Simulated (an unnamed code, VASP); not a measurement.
## Co in VASP and in the unnamed code

POSCAR

```
Co
1.0
    2.4719999032      0.0000000000      0.0000000000
   -1.2359999516      2.1408147143      0.0000000000
    0.0000000000      0.0000000000      4.0211440800
Co
2
Direct
    0.6666666667      0.3333333333      0.7500000000
    0.3333333333      0.6666666667      0.2500000000
```

Contents of INCAR.step1:

```
SYSTEM = Co
ALGO = Normal
EDIFF = 1E-5
ENCUT = 520
GGA = PE
ISIF = 2
ISMEAR = -1
ISPIN = 2
LASPH = .True.
LCHARG = .False.
LMAXMIX = 4
LORBIT = 11
LREAL = .False.
LWAVE = .True.
MAGMOM = 2 2
NBANDS = 20
NELM = 150
PREC = Accurate
SIGMA = 0.05
```

Contents of INCAR.step2:

```
SYSTEM = Co
AEXX = 0.25
ALGO = Normal
EDIFF = 1E-6
ENCUT = 520
GGA = PS
ISIF = 2
ISMEAR = -1
ISPIN = 2
ISTART = 1
LASPH = .True.
LCHARG = .False.
LHFCALC = .True.
LMAXMIX = 4
LORBIT = 11
LREAL = .False.
LWAVE = .False.
MAGMOM = 2 2
NBANDS = 20
NELM = 150
PREC = Accurate
PRECFOCK = Normal
SIGMA = 0.05
```

The input KPOINTS:

```
k-points
0
Gamma
  6 6 4
  0 0 0
```

Contents of input.yaml:

```yaml
crystal:
  lattice:
    - [2.4719999032, 0.0, 0.0]
    - [-1.2359999516, 2.1408147143, 0.0]
    - [0.0, 0.0, 4.02114408]
  atoms:
    - { symbol: Co, position: [0.6666666667, 0.3333333333, 0.75], spin: 2.0 }
    - { symbol: Co, position: [0.3333333333, 0.6666666667, 0.25], spin: 2.0 }
hamiltonian:
  xc: { exchange: pbesol, correlation: pbesol, exx: { coeff: 0.25 } }
  pseudopotentials: { kind: paw }
magnetization:
  spin_polarized: true
kpoints:
  mp_grid: { grid: [6, 6, 4] }
scf:
  occupations: { method: fermi_dirac, width: 0.05 }
output:
  forces: true
  stress: true
  eigenvalues: true
```

Alike in both runs: task single point; functional PBEsol-based global hybrid with a share of 0.25 of exact exchange; k mesh 6 × 6 × 4; occupations fermi-dirac, width 0.05 eV; collinear spin.

```csv
,VASP,unnamed code
version,VASP 6.6.1,unnamed code
potentials or method,"VASP PAW PBE potentials, release 64 (Co)",unnamed-code PAW
plane-wave cutoff (eV),520,420
valence electrons in the cell,18,34
```

The unnamed code gave:

* gap on the k mesh at the Fermi level (eV): none
* pressure (GPa): -7.2
* traceless stress, the component that is largest in VASP (GPa): 8.67
* net moment per atom (μB): 1.77
* size of the moment on the site where the two differ most (μB): 1.98

Q: Which values does VASP return?

A: gap on the k mesh at the Fermi level (eV): none; pressure (GPa): -8.6; traceless stress, the component that is largest in VASP (GPa): 5.67; net moment per atom (μB): 1.76; size of the moment on the site where the two differ most (μB): 1.81.

VASP's potentials were made for PBE, not for PBEsol-based global hybrid. Site moments also hang on the region over which each program counts them. A gap of «none» marks a metal or a gap that the smearing closes. VASP's potentials hold 18 valence electrons a cell and the unnamed code's 34, so a difference there can come from the potentials and not from the codes.

The k mesh is coarse, so the values compare programs but aren't converged. Noted on the unnamed code's run: the magnetic or orbital state may not be the lowest.

Run times:

|  | VASP | unnamed code |
| --- | --- | --- |
| wall time | not given | 51 s |
| run on | 1 core | 2 threads |
| processor | virtual AMD Turin | Intel Xeon at 2.7 GHz |
| launch command | `mpirun -np 1 vasp_std > vasp.out` | `dft run input.yaml --threads 2 --pin off --max-ram 5632MiB --backend cpu --events-out ev --progress --plain --runs-dir out` |

Each run was timed once on a shared host, so it is rough. A time includes anything else that the run computed. The unnamed code was a development build. These times show the scale of the cost.
